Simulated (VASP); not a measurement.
# Re2Te (Fm-3m) in VASP: notebook

Re2Te is run at these levels: PBE; tasks: single point.

All numbers are computed with VASP 6.6.1; they aren't measurements. Logs are shortened: lines on timing, memory, paths and dates and some standing lists are left out, and cuts for length are marked.

### 1 The cell of the first run

The structure is cubic, space group Fm-3m (No. 225). Conventional cell: a = 6.225 Å, b = 6.225 Å, c = 6.225 Å, α = 90.00°, β = 90.00°, γ = 90.00°. Within 3.6 Å of Re (site symmetry -43m) lie 4 Te at 2.70 Å and 6 Re at 3.11 Å. Te (site symmetry m-3m) has 8 Re at 2.70 Å within 3.6 Å.

### 2 Single point, PBE

File INCAR:

```
SYSTEM = Re2Te
ALGO     = Normal         ! electronic algorithm
EDIFF    = 1E-6           ! SCF threshold, eV
ENCUT    = 600            ! plane-wave cutoff, eV
GGA      = PE             ! functional
GGA_COMPAT= .False.      
ISIF     = 2              ! what is computed and relaxed
ISMEAR   = 0              ! smearing method
LASPH    = .True.         ! aspherical terms in the spheres
LCHARG   = .False.        ! write CHGCAR
LREAL    = .False.        ! projectors in reciprocal space
LWAVE    = .False.        ! write WAVECAR
NBANDS   = 17             ! bands
NELM     = 120            ! most SCF steps
PREC     = Accurate       ! precision mode
SIGMA    = 0.1            ! smearing width, eV
```

File KPOINTS:

```
k-points
0
Gamma
  6 6 6
  0 0 0
```

File POSCAR:

```
Re2Te
1.0
    0.0000000000      3.1126162379      3.1126162379
    3.1126162379      0.0000000000      3.1126162379
    3.1126162379      3.1126162379      0.0000000000
Re Te
2 1
Direct
    0.2500000000      0.2500000000      0.2500000000
    0.7500000000      0.7500000000      0.7500000000
    0.0000000000      0.0000000000      0.0000000000
```

Potentials or basis: VASP PAW PBE potentials, release 64 (Re, Te).

On the command line:

```console
$ cat potpaw_PBE.64/Re/POTCAR potpaw_PBE.64/Te/POTCAR > POTCAR
$ mpirun -np 1 vasp_std > vasp.out
```

OUTCAR:

```text
SYSTEM = Re2Te
   EDIFF = 1E-6
   ENCUT = 600
   GGA = PE
   ISIF = 2
   ISMEAR = 0
   LASPH = .True.
   LREAL = .False.
   NELM = 120
   PREC = Accurate

 ion  position               nearest neighbor table
   1  0.250  0.250  0.250-   3 2.70   3 2.70   3 2.70   3 2.70   2 3.11   2 3.11   2 3.11   2 3.11
                             2 3.11   2 3.11
   2  0.750  0.750  0.750-   3 2.70   3 2.70   3 2.70   3 2.70   1 3.11   1 3.11   1 3.11   1 3.11
                             1 3.11   1 3.11
   3  0.000  0.000  0.000-   2 2.70   2 2.70   2 2.70   1 2.70   2 2.70   1 2.70   1 2.70   1 2.70

  LATTYP: Found a face centered cubic cell.
 ALAT       =     6.2252324758

  Lattice vectors:

 A1 = (   0.0000000000,   3.1126162379,   3.1126162379)
 A2 = (   3.1126162379,   0.0000000000,   3.1126162379)
 A3 = (   3.1126162379,   3.1126162379,   0.0000000000)

Analysis of symmetry for initial positions (statically):
=====================================================================
 Subroutine PRICEL returns:
 Original cell was already a primitive cell.

 Routine SETGRP: Setting up the symmetry group for a
 face centered cubic supercell.

 Subroutine GETGRP returns: Found 48 space group operations
 (whereof 48 operations were pure point group operations)
 out of a pool of 48 trial point group operations.

The static configuration has the point symmetry O_h .

Analysis of symmetry for dynamics (positions and initial velocities):
=====================================================================
 Subroutine PRICEL returns:
 Original cell was already a primitive cell.

 Routine SETGRP: Setting up the symmetry group for a
 face centered cubic supercell.

 Subroutine GETGRP returns: Found 48 space group operations
 (whereof 48 operations were pure point group operations)
 out of a pool of 48 trial point group operations.

The dynamic configuration has the point symmetry O_h .

 Subroutine INISYM returns: Found 48 space group operations
 (whereof 48 operations are pure point group operations),
 and found     1 'primitive' translations

----------------------------------------------------------------------------------------

                                     Primitive cell

  volume of cell :      60.3124

  direct lattice vectors                    reciprocal lattice vectors
     0.000000000  3.112616238  3.112616238    -0.160636571  0.160636571  0.160636571
     3.112616238  0.000000000  3.112616238     0.160636571 -0.160636571  0.160636571
     3.112616238  3.112616238  0.000000000     0.160636571  0.160636571 -0.160636571

  length of vectors
     4.401904098  4.401904098  4.401904098     0.278230703  0.278230703  0.278230703

  position of ions in fractional coordinates (direct lattice)
     0.250000000  0.250000000  0.250000000
     0.750000000  0.750000000  0.750000000
     0.000000000  0.000000000  0.000000000

  ion indices of the primitive-cell ions
   primitive index   ion index
                 1           1
                 2           2
                 3           3

----------------------------------------------------------------------------------------

 KPOINTS: k-points

Automatic generation of k-mesh.
 Grid dimensions read from file:
 generate k-points for:    6    6    6

 Generating k-lattice:

  Cartesian coordinates                     Fractional coordinates (reciprocal lattice)
    -0.026772762  0.026772762  0.026772762     0.166666667  0.000000000  0.000000000
     0.026772762 -0.026772762  0.026772762     0.000000000  0.166666667  0.000000000
     0.026772762  0.026772762 -0.026772762     0.000000000  0.000000000  0.166666667

  Length of vectors
     0.046371784  0.046371784  0.046371784

  Shift w.r.t. Gamma in fractional coordinates (k-lattice)
     0.000000000  0.000000000  0.000000000

 Subroutine IBZKPT returns following result:
 ===========================================

 Found     16 irreducible k-points:

 Following reciprocal coordinates:
            Coordinates               Weight
  0.000000  0.000000  0.000000      1.000000
  0.166667  0.000000  0.000000      8.000000
  0.333333  0.000000  0.000000      8.000000
  0.500000  0.000000  0.000000      4.000000
  0.166667  0.166667  0.000000      6.000000
  0.333333  0.166667  0.000000     24.000000
[... 8 lines left out ...]
 -0.333333  0.333333  0.166667     24.000000
 -0.333333  0.500000  0.166667     12.000000
   k-points           NKPTS =     16   k-points in BZ     NKDIM =     16   number of bands    NBANDS=     17
   number of dos      NEDOS =    301   number of ions     NIONS =      3
   total plane-waves  NPLWV =  46656
   dimension x,y,z NGX =    36 NGY =   36 NGZ =   36
   dimension x,y,z NGXF=    72 NGYF=   72 NGZF=   72
   ions per type =               2   1
   NGX,Y,Z   is equivalent  to a cutoff of  13.60, 13.60, 13.60 a.u.
   NGXF,Y,Z  is equivalent  to a cutoff of  27.19, 27.19, 27.19 a.u.
 SYSTEM =  Re2Te
   PREC   = accura    normal or accurate (medium, high low for compatibility)
   ISTART =      0    job   : 0-new  1-cont  2-samecut
   ICHARG =      2    charge: 1-file 2-atom 10-const
   ISPIN  =      1    spin polarized calculation?
   LNONCOLLINEAR =      F non collinear calculations
   LSORBIT =      F    spin-orbit coupling
   LASPH  =      T    aspherical Exc in radial PAW
   ENCUT  =  600.0 eV  44.10 Ry    6.64 a.u.   8.79  8.79  8.79*2*pi/ulx,y,z
   NELM   =    120;   NELMIN=  2; NELMDL= -5     # of ELM steps
   EDIFF  = 0.1E-05   stopping-criterion for ELM
   LREAL  =      F    real-space projection
   EDIFFG = 0.1E-04   stopping-criterion for IOM
   NSW    =      0    number of steps for IOM
   IBRION =     -1    ionic relax: 0-MD 1-quasi-New 2-CG
   NFREE  =      0    steps in history (QN), initial steepest desc. (CG)
   ISIF   =      2    stress and relaxation
   ISYM   =      2    0-nonsym 1-usesym 2-fastsym
   POTIM  = 0.5000    time-step for ionic-motion
   TEBEG  =    0.0;   TEEND  =   0.0 temperature during run
   PSTRESS=    0.0 pullay stress
   NELECT =      20.0000    total number of electrons
   NUPDOWN=      -1.0000    fix difference up-down
   EMIN   =  10.00;   EMAX   =-10.00  energy-range for DOS
   EFERMI =   0.00;   METHOD = LEGACY
   ISMEAR =     0;   SIGMA  =   0.10  broadening in eV -4-tet -1-fermi 0-gaus
   EFERMI_NEDOS =   21; number of points for ismear=-14 and -15
   IALGO  =     38    algorithm
   IMIX   =      4    mixing-type and parameters
     AMIX     =   0.40;   BMIX     =  1.00
     AMIX_MAG =   1.60;   BMIX_MAG =  1.00
  volume/ion in A,a.u.               =      20.10       135.67
  Fermi-wavevector in a.u.,A,eV,Ry     =   1.133137  2.141319 17.469887  1.284000
  Thomas-Fermi vector in A             =   2.269840
   LORBIT       =      0    0 simple, 1 ext, 2 COOP (PROOUT), +10 PAW based schemes
   GGA     = PE    functional components
   LHFCALC =     F    Hartree Fock is set to
   AEXX    =    0.0000 exact exchange contribution
   IVDW    =     0    specifies the selected vdW correction
   LEPSILON=     F    determine dielectric tensor
   LRPA    =     F    only Hartree local field effects (RPA)
 non-spin polarized calculation
 Gauss-broadening in eV      SIGMA  =   0.10
  energy-cutoff  :      600.00
  volume of cell :       60.31
 maximum number of plane-waves:      2044
   NGX = 17   NGY = 17   NGZ = 17

 number of electron      19.9999999 magnetization

 Free energy of the ion-electron system (eV)
  ---------------------------------------------------
  ext. energy  EPLUGINS =         0.00000000
  ---------------------------------------------------
  free energy    TOTEN  =       -23.65454877 eV

  energy without entropy =      -23.62302449  energy(sigma->0) =      -23.63878663

 E-fermi :   7.5347     XC(G=0): -11.6810

 val. band max:        7.5271037318   @ k =  -0.3333   0.3333   0.1667
 cond. band min:       7.5519948791   @ k =   0.1667   0.1667   0.0000
 fundamental gap:      0.0248911473
 Fermi energy:         7.5347328614

 k-point     1 :       0.0000    0.0000    0.0000
  band No.  band energies     occupation
      1      -6.4761      2.00000
      2       1.6097      2.00000
      3       1.6097      2.00000
      4       1.6097      2.00000
      5       4.1527      2.00000
      6       4.1527      2.00000
[... 9 lines left out ...]
     16      11.6682      0.00000
     17      11.6682      0.00000

 k-point     2 :       0.1667    0.0000    0.0000
  band No.  band energies     occupation
      1      -6.2693      2.00000
      2       1.3001      2.00000
      3       1.7546      2.00000
      4       1.7546      2.00000
      5       4.3634      2.00000
      6       4.3634      2.00000
[... 9 lines left out ...]
     16      12.3144      0.00000
     17      13.0250      0.00000

 k-point     3 :       0.3333    0.0000    0.0000
  band No.  band energies     occupation
      1      -5.8081      2.00000
      2       0.8180      2.00000
      3       2.0845      2.00000
      4       2.0845      2.00000
      5       4.9906      2.00000
      6       4.9906      2.00000
[... 9 lines left out ...]
     16      13.5768      0.00000
     17      14.3396      0.00000

 k-point     4 :       0.5000    0.0000    0.0000
  band No.  band energies     occupation
      1      -5.5467      2.00000
      2       0.6100      2.00000
      3       2.2786      2.00000
      4       2.2786      2.00000
      5       5.7030      2.00000
      6       5.7030      2.00000
[... 9 lines left out ...]
     16      14.7208      0.00000
     17      14.7313      0.00000
[... 183 lines left out ...]
      1      -5.5020      2.00000
      2       0.5952      2.00000
      3       1.9378      2.00000
      4       2.4954      2.00000
      5       4.7889      2.00000
      6       5.0796      2.00000
[... 9 lines left out ...]
     16      13.1988      0.00000
     17      14.3958      0.00000

 k-point    15 :      -0.3333    0.3333    0.1667
  band No.  band energies     occupation
      1      -5.3295      2.00000
      2       0.9331      2.00000
      3       1.2983      2.00000
      4       2.6889      2.00000
      5       4.7848      2.00000
      6       5.2774      2.00000
[... 9 lines left out ...]
     16      13.6882      0.00000
     17      15.2649      0.00000

 k-point    16 :      -0.3333    0.5000    0.1667
  band No.  band energies     occupation
      1      -5.2521      2.00000
      2       0.4150      2.00000
      3       1.7714      2.00000
      4       2.9338      2.00000
      5       4.6443      2.00000
      6       4.9492      2.00000
[... 9 lines left out ...]
     16      13.5017      0.00000
     17      14.5495      0.00000

------------------------ aborting loop because EDIFF is reached ----------------------------------------

  FORCE on cell =-STRESS in cart. coord.  units (eV):
  Direction    XX          YY          ZZ          XY          YZ          ZX
  --------------------------------------------------------------------------------------
  -------------------------------------------------------------------------------------
  Total       -3.1660466     -3.1660466     -3.1660466      0.0000000      0.0000000      0.0000000
  in kB      -84.1048724    -84.1048724    -84.1048724      0.0000000      0.0000000      0.0000000
  external PRESSURE =     -84.1048724 kB  Pullay stress =       0.0000000 kB

 VOLUME and BASIS-vectors are now :
 -----------------------------------------------------------------------------
  energy-cutoff  :      600.00
  volume of cell :       60.31
      direct lattice vectors                 reciprocal lattice vectors
     0.000000000  3.112616238  3.112616238    -0.160636571  0.160636571  0.160636571
     3.112616238  0.000000000  3.112616238     0.160636571 -0.160636571  0.160636571
     3.112616238  3.112616238  0.000000000     0.160636571  0.160636571 -0.160636571

 POSITION                                       TOTAL-FORCE (eV/Angst)
 -----------------------------------------------------------------------------------
      1.55631      1.55631      1.55631         0.000000      0.000000     -0.000000
      4.66892      4.66892      4.66892        -0.000000     -0.000000      0.000000
      0.00000      0.00000      0.00000         0.000000      0.000000     -0.000000
 -----------------------------------------------------------------------------------
    total drift:                                0.000000      0.000000      0.000000

  FREE ENERGIE OF THE ION-ELECTRON SYSTEM (eV)
  ---------------------------------------------------
  free  energy   TOTEN  =       -23.6545487678 eV

  energy  without entropy=      -23.6230244852  energy(sigma->0) =      -23.63878663
```

Run time: 32 s. Hardware: 1 thread of Intel Xeon Platinum 8175M at 2.50GHz (Skylake/Cascade Lake), shared host; peak memory 0.2 GiB.

Results:

```yaml
Free_energy: -23.6545 eV
Pressure: -8.4 GPa
Band_gap_on_the_k_mesh: zero (bands 10 and 11 overlap by 1.92 eV)
```

Levels at points of the mesh, in eV from the Fermi level:
```
           k point  band 6  band 7  band 8  band 9  band 10  band 11  band 12  band 13  band 14  band 15
(0.00, 0.00, 0.00)   -3.38   -0.40    0.82    0.82     0.82     2.60     2.60     3.98     3.98     3.99
(0.50, 0.00, 0.00)   -1.83   -1.37   -1.36   -0.95    -0.95    -0.93    -0.93     2.89     4.22     4.22
(0.50, 0.50, 0.00)   -2.95   -2.81   -0.61   -0.61    -0.03    -0.03     1.01     2.33     2.48     4.54
```

Caveat: the cell stands under tension; spin-orbit coupling is left out, which moves the levels of the heavy elements.

### 3 Single point, PBE

This run uses another cell than the first one, of 19.15 Å³/atom.

File INCAR:

```
  PREC = Accurate
  ENCUT = 600
  EDIFF = 1E-6
  ISMEAR = 0
  SIGMA = 0.1
  LREAL = F
  LASPH = T
  NELM = 120
  ALGO = Normal
  ISIF = 2
  LWAVE = F
  LCHARG = T
  GGA = PE
  LELF = T
  LVHAR = T
  NBANDS = 17
  GGA_COMPAT = F
```

File KPOINTS:

```
regular mesh
0
Gamma
  14 14 14
```

File POSCAR:

```
Re2Te
1.0
    0.0000000000      3.0626740509      3.0626740509
    3.0626740509      0.0000000000      3.0626740509
    3.0626740509      3.0626740509      0.0000000000
Re Te
2 1
Direct
    0.2500000000      0.2500000000      0.2500000000
    0.7500000000      0.7500000000      0.7500000000
    0.0000000000      0.0000000000      0.0000000000
```

Potentials or basis: VASP PAW PBE potentials, release 64 (Re, Te).

On the command line:

```console
$ cat potpaw_PBE.64/Re/POTCAR potpaw_PBE.64/Te/POTCAR > POTCAR
$ mpirun -np 1 vasp_std > vasp.out
```

Wall time 2.7 min (1 thread of Intel Xeon Platinum 8175M at 2.50GHz (Skylake/Cascade Lake), shared host); peak memory 0.29 GiB.

The run converged. Its results:

```
Free energy            : -23.7568 eV
Pressure               : 0.1 GPa
Band gap on the k mesh : zero (bands 10 and 11 overlap by 2.11 eV)
```

Levels at points of the mesh, in eV from the Fermi level:
| k point | band 8 | band 9 | band 10 | band 11 | band 12 | band 13 |
| --- | --- | --- | --- | --- | --- | --- |
| (0.00, 0.00, 0.00) | 0.89 | 0.89 | 0.89 | 2.80 | 2.80 | 4.24 |
| (0.50, 0.00, 0.00) | -1.41 | -1.06 | -1.06 | -1.02 | -1.02 | 3.27 |
| (0.50, 0.50, 0.00) | -0.67 | -0.67 | -0.09 | -0.09 | 1.07 | 2.52 |

Caveat: spin-orbit coupling is left out, which moves the levels of the heavy elements.

The gap in the log of VASP goes by the Fermi energy; the results here count the filled bands.